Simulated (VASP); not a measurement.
# SiO2 (P1) in VASP: notebook

SiO2 is run at these levels: PBEsol; tasks: single point.

Program: VASP 6.6.1. These are calculated values, not measurements. Logs are shortened: lines on timing, memory, paths and dates and some standing lists are left out, and cuts for length are marked.

## (1) The cell of the first run

The typed cell holds 6 atoms: a = 5.074 Å, b = 4.994 Å, c = 5.042 Å, α = 122.96°, β = 123.41°, γ = 83.94°.

## (2) Single point, PBEsol

INCAR

```
SYSTEM = SiO2
PREC = Accurate
ENCUT = 520
EDIFF = 1E-6
ISMEAR = 0
SIGMA = 0.02
LREAL = .False.
LASPH = .True.
NELM = 80
ALGO = Normal
ISIF = 2
LWAVE = .False.
LCHARG = .False.
GGA = PS
NBANDS = 25
```

KPOINTS

```
Automatic mesh
0
Gamma
  2 2 4
  0 0 0
```

POSCAR

```
SiO2
1.0
   -2.3885848797      2.4146137571      3.7697606263
    2.3704856368     -2.3478870885      3.7159729780
    2.4211115729      2.3804137817     -3.7274496093
Si O
2 4
Direct
   -0.0307515946     -0.0022305666     -0.0007496808
    0.7266070421      0.2897720004      0.5390523173
    0.9500067252      0.6383290985      0.8484468233
    0.3664321211      0.2330867362      0.3625046623
    0.7375185214      0.1218099156      0.1393711296
    0.8822663358      0.0196771364      0.6449320950
```

Potentials or basis: VASP PAW PBE potentials, release 64 (Si, O).

The run is started by

```sh
$ cat potpaw_PBE.64/Si/POTCAR potpaw_PBE.64/O/POTCAR > POTCAR
$ mpirun -np 1 vasp_std > vasp.out
```

OUTCAR:

```text
SYSTEM = SiO2
   PREC = Accurate
   ENCUT = 520
   EDIFF = 1E-6
   ISMEAR = 0
   LREAL = .False.
   LASPH = .True.
   NELM = 80
   ISIF = 2
   GGA = PS

 ion  position               nearest neighbor table
   1  0.969  0.998  0.999-   3 1.51   5 1.60   6 1.65   4 1.70   2 2.87   2 3.03   2 3.11
   2  0.727  0.290  0.539-   4 1.50   3 1.50   6 1.68   5 1.74   1 2.87   1 3.03   1 3.11
   3  0.950  0.638  0.848-   2 1.50   1 1.51
   4  0.366  0.233  0.363-   2 1.50   1 1.70
   5  0.738  0.122  0.139-   1 1.60   2 1.74
   6  0.882  0.020  0.645-   1 1.65   2 1.68

  LATTYP: Found a triclinic cell.
 ALAT       =     5.0741297286
 B/A-ratio  =     1.3269236942
 C/A-ratio  =     0.9936731632
 COS(alpha) =     0.0113706310
 COS(beta)  =     0.5506136748
 COS(gamma) =     0.6752660959

  Lattice vectors:

 A1 = (  -2.3885848797,   2.4146137571,   3.7697606263)
 A2 = (  -4.7590705165,   4.7625008456,   0.0537876483)
 A3 = (  -2.4211115729,  -2.3804137817,   3.7274496093)

Analysis of symmetry for initial positions (statically):
=====================================================================
 Subroutine PRICEL returns:
 Original cell was already a primitive cell.

 Routine SETGRP: Setting up the symmetry group for a
 triclinic supercell.

 Subroutine GETGRP returns: Found  1 space group operations
 (whereof  1 operations were pure point group operations)
 out of a pool of  2 trial point group operations.

The static configuration has the point symmetry C_1 .

Analysis of symmetry for dynamics (positions and initial velocities):
=====================================================================
 Subroutine PRICEL returns:
 Original cell was already a primitive cell.

 Routine SETGRP: Setting up the symmetry group for a
 triclinic supercell.

 Subroutine GETGRP returns: Found  1 space group operations
 (whereof  1 operations were pure point group operations)
 out of a pool of  2 trial point group operations.

The dynamic configuration has the point symmetry C_1 .

 Subroutine INISYM returns: Found  1 space group operations
 (whereof  1 operations are pure point group operations),
 and found     1 'primitive' translations

----------------------------------------------------------------------------------------

[... 86 lines left out ...]
   NELM   =     80;   NELMIN=  2; NELMDL= -5     # of ELM steps
   EDIFF  = 0.1E-05   stopping-criterion for ELM
   LREAL  =      F    real-space projection
   EDIFFG = 0.1E-04   stopping-criterion for IOM
   NSW    =      0    number of steps for IOM
   IBRION =     -1    ionic relax: 0-MD 1-quasi-New 2-CG
   NFREE  =      0    steps in history (QN), initial steepest desc. (CG)
   ISIF   =      2    stress and relaxation
   ISYM   =      2    0-nonsym 1-usesym 2-fastsym
   POTIM  = 0.5000    time-step for ionic-motion
   TEBEG  =    0.0;   TEEND  =   0.0 temperature during run
   PSTRESS=    0.0 pullay stress
   NELECT =      32.0000    total number of electrons
   NUPDOWN=      -1.0000    fix difference up-down
   EMIN   =  10.00;   EMAX   =-10.00  energy-range for DOS
   EFERMI =   0.00;   METHOD = LEGACY
   ISMEAR =     0;   SIGMA  =   0.02  broadening in eV -4-tet -1-fermi 0-gaus
   EFERMI_NEDOS =   21; number of points for ismear=-14 and -15
   IALGO  =     38    algorithm
   IMIX   =      4    mixing-type and parameters
     AMIX     =   0.40;   BMIX     =  1.00
     AMIX_MAG =   1.60;   BMIX_MAG =  1.00
  volume/ion in A,a.u.               =      14.33        96.71
  Fermi-wavevector in a.u.,A,eV,Ry     =   1.177566  2.225277 18.866669  1.386661
  Thomas-Fermi vector in A             =   2.313910
   LORBIT       =      0    0 simple, 1 ext, 2 COOP (PROOUT), +10 PAW based schemes
   GGA     = PS    functional components
   LHFCALC =     F    Hartree Fock is set to
   AEXX    =    0.0000 exact exchange contribution
   IVDW    =     0    specifies the selected vdW correction
   LEPSILON=     F    determine dielectric tensor
   LRPA    =     F    only Hartree local field effects (RPA)
 non-spin polarized calculation
 Gauss-broadening in eV      SIGMA  =   0.02
  energy-cutoff  :      520.00
  volume of cell :       85.98
 maximum number of plane-waves:      2334
 NGX is ok and might be reduce to    40
   NGX = 19   NGY = 19   NGZ = 19

 number of electron      32.0000001 magnetization

 Free energy of the ion-electron system (eV)
  ---------------------------------------------------
  ext. energy  EPLUGINS =         0.00000000
  ---------------------------------------------------
  free energy    TOTEN  =       -48.06571815 eV

  energy without entropy =      -48.06571815  energy(sigma->0) =      -48.06571815

 E-fermi :   0.1148     XC(G=0):  -8.5440

 val. band max:       -0.0331989416   @ k =   0.0000   0.0000   0.0000
 cond. band min:       5.5643544784   @ k =   0.0000   0.0000   0.0000
 fundamental gap:      5.5975534200
 Fermi energy:         0.1148254679

 k-point     1 :       0.0000    0.0000    0.0000
  band No.  band energies     occupation
      1     -19.9193      2.00000
      2     -17.9481      2.00000
      3     -16.9560      2.00000
      4     -16.5050      2.00000
      5      -9.5404      2.00000
      6      -6.0846      2.00000
[... 325 lines left out ...]
     24      12.7182      0.00000
     25      13.4840      0.00000

------------------------ aborting loop because EDIFF is reached ----------------------------------------

  FORCE on cell =-STRESS in cart. coord.  units (eV):
  Direction    XX          YY          ZZ          XY          YZ          ZX
  --------------------------------------------------------------------------------------
  -------------------------------------------------------------------------------------
  Total        6.5964061      3.5636994      5.3059173     -2.3693298      2.8836600      6.7987066
  in kB      122.9133305     66.4037586     98.8671643    -44.1486185     53.7323275    126.6828729
  external PRESSURE =      96.0614178 kB  Pullay stress =       0.0000000 kB

 VOLUME and BASIS-vectors are now :
 -----------------------------------------------------------------------------
  energy-cutoff  :      520.00
  volume of cell :       85.98
      direct lattice vectors                 reciprocal lattice vectors
    -2.388584880  2.414613757  3.769760626    -0.001092322  0.207394354  0.131736119
     2.370485637 -2.347887088  3.715972978     0.209037566 -0.002601421  0.134116048
     2.421111573  2.380413782 -3.727449609     0.207289229  0.207155117 -0.001345358

 POSITION                                       TOTAL-FORCE (eV/Angst)
 -----------------------------------------------------------------------------------
      2.46936      2.37634      3.63686         4.048637     -0.756580      4.443707
      0.25644      2.35729      1.80663        -8.065100      2.044055     -0.164649
      1.29816      2.81483      2.79077        -0.377829      3.007512     -0.023825
      0.55494      1.20044      0.89629         1.262986     -4.175954     -3.781050
     -1.13544      1.82659      2.71341         1.584112      0.290707     -0.244306
     -0.49927      3.61934      0.99510         1.547193     -0.409741     -0.229876
 -----------------------------------------------------------------------------------
    total drift:                                0.000592      0.000207     -0.000099

  FREE ENERGIE OF THE ION-ELECTRON SYSTEM (eV)
  ---------------------------------------------------
  free  energy   TOTEN  =       -48.0657181480 eV

  energy  without entropy=      -48.0657181480  energy(sigma->0) =      -48.06571815
```

Wall time 32 s (1 thread of Intel Xeon Platinum 8488C (Sapphire Rapids), shared host); peak memory 0.22 GiB.

Results:

| Property | Result |
| --- | --- |
| Free energy | -48.0657 eV |
| Pressure | 9.6 GPa |
| Largest force | 8.322 eV/Å |
| Band gap on the k mesh | 5.60 eV, direct |

Forces in eV/Å, atoms in the order of the input:
```
Si   4.049 -0.757  4.444
Si  -8.065  2.044 -0.165
O   -0.378  3.008 -0.024
O    1.263 -4.176 -3.781
O    1.584  0.291 -0.244
O    1.547 -0.410 -0.230
```

Caveat: the k points lie up to 0.78 Å⁻¹ apart; the PAW data sets were made with another functional, which shifts forces and pressure a little.

## (3) Single point, PBEsol

INCAR

```
PREC     = Accurate       # precision mode
ENCUT    = 520            # plane-wave cutoff, eV
EDIFF    = 1E-7           # SCF threshold, eV
ISMEAR   = 0              # smearing method
SIGMA    = 0.02           # smearing width, eV
LREAL    = F              # projectors in reciprocal space
LASPH    = T              # aspherical terms in the spheres
NELM     = 60             # most SCF steps
ALGO     = Normal         # electronic algorithm
ISIF     = 2              # what is computed and relaxed
LWAVE    = F              # write WAVECAR
LCHARG   = F              # write CHGCAR
GGA      = PS             # functional
NBANDS   = 25             # bands
```

KPOINTS

```
regular mesh
0
Gamma
  4 4 4
```

POSCAR is that of step 2.

Potentials or basis: VASP PAW PBE potentials, release 64 (Si, O).

The run is started by

```sh
$ cat potpaw_PBE.64/Si/POTCAR potpaw_PBE.64/O/POTCAR > POTCAR
$ mpirun -np 1 vasp_std > vasp.out
```

OUTCAR:

```text
PREC = Accurate
   ENCUT = 520
   EDIFF = 1E-7
   ISMEAR = 0
   LREAL = F
   LASPH = T
   NELM = 60
   ISIF = 2
   GGA = PS

 ion  position               nearest neighbor table
   1  0.969  0.998  0.999-   3 1.51   5 1.60   6 1.65   4 1.70   2 2.87   2 3.03   2 3.11
   2  0.727  0.290  0.539-   4 1.50   3 1.50   6 1.68   5 1.74   1 2.87   1 3.03   1 3.11
   3  0.950  0.638  0.848-   2 1.50   1 1.51
   4  0.366  0.233  0.363-   2 1.50   1 1.70
   5  0.738  0.122  0.139-   1 1.60   2 1.74
   6  0.882  0.020  0.645-   1 1.65   2 1.68

[... 883 lines left out ...]
  -------------------------------------------------------------------------------------
  Total        6.5953065      3.5670445      5.3198031     -2.3990652      2.8869443      6.8029349
  in kB      122.8928409     66.4660892     99.1259042    -44.7026902     53.7935259    126.7616598
  external PRESSURE =      96.1616114 kB  Pullay stress =       0.0000000 kB

 VOLUME and BASIS-vectors are now :
 -----------------------------------------------------------------------------
  energy-cutoff  :      520.00
  volume of cell :       85.98
      direct lattice vectors                 reciprocal lattice vectors
    -2.388584880  2.414613757  3.769760626    -0.001092322  0.207394354  0.131736119
     2.370485637 -2.347887088  3.715972978     0.209037566 -0.002601421  0.134116048
     2.421111573  2.380413782 -3.727449609     0.207289229  0.207155117 -0.001345358

 POSITION                                       TOTAL-FORCE (eV/Angst)
 -----------------------------------------------------------------------------------
      2.46936      2.37634      3.63686         4.048700     -0.756174      4.454455
      0.25644      2.35729      1.80663        -8.062247      2.042817     -0.155817
      1.29816      2.81483      2.79077        -0.397836      3.002677     -0.023526
      0.55494      1.20044      0.89629         1.256593     -4.189677     -3.785390
     -1.13544      1.82659      2.71341         1.602330      0.292382     -0.249956
     -0.49927      3.61934      0.99510         1.552461     -0.392025     -0.239767
 -----------------------------------------------------------------------------------
    total drift:                                0.000440     -0.000231     -0.000113

  FREE ENERGIE OF THE ION-ELECTRON SYSTEM (eV)
  ---------------------------------------------------
  free  energy   TOTEN  =       -48.0732328524 eV

  energy  without entropy=      -48.0732328524  energy(sigma->0) =      -48.07323285
```

It took 87 s on 1 thread of Intel Xeon Platinum 8488C (Sapphire Rapids), shared host; peak memory 0.25 GiB.

What came out:

```yaml
Free_energy: -48.0732 eV
Pressure: 9.6 GPa
Largest_force: 8.318 eV/Å
Band_gap_on_the_k_mesh: 5.60 eV, direct
```

Forces in eV/Å, atoms in the order of the input:
```
Si   4.049 -0.756  4.454
Si  -8.062  2.043 -0.156
O   -0.398  3.003 -0.024
O    1.257 -4.190 -3.785
O    1.602  0.292 -0.250
O    1.552 -0.392 -0.240
```

Levels at points of the mesh, in eV from the valence-band top:
```
           k point  band 12  band 13  band 14  band 15  band 16  band 17  band 18  band 19  band 20  band 21
(0.00, 0.00, 0.00)    -1.68    -1.53    -0.77    -0.06     0.00     5.60     8.28    10.32    10.63    10.84
(0.50, 0.00, 0.00)    -1.85    -1.55    -0.90    -0.30    -0.10     7.72     9.01     9.33     9.95    10.87
(0.00, 0.50, 0.00)    -2.09    -1.79    -0.61    -0.20    -0.11     7.87     8.71     9.69    10.40    10.54
(0.50, 0.50, 0.00)    -1.99    -1.29    -1.07    -0.44    -0.03     8.61     8.97     9.49    10.01    10.47
(0.00, 0.00, 0.50)    -2.38    -1.01    -0.73    -0.55    -0.25     8.58     8.99     9.64    10.29    10.88
(0.50, 0.00, 0.50)    -1.56    -1.17    -1.03    -0.78    -0.14     7.69     8.94     9.05     9.72    11.14
(0.00, 0.50, 0.50)    -1.80    -1.25    -0.92    -0.43    -0.28     8.01     8.14     9.66    10.07    10.75
(0.50, 0.50, 0.50)    -2.16    -1.55    -1.21    -0.34    -0.16     8.08     8.66     9.86    10.14    11.50
```

Caveat: the k points lie up to 0.46 Å⁻¹ apart; the PAW data sets were made with another functional, which shifts forces and pressure a little.

(Continued in part 2 of 2.)
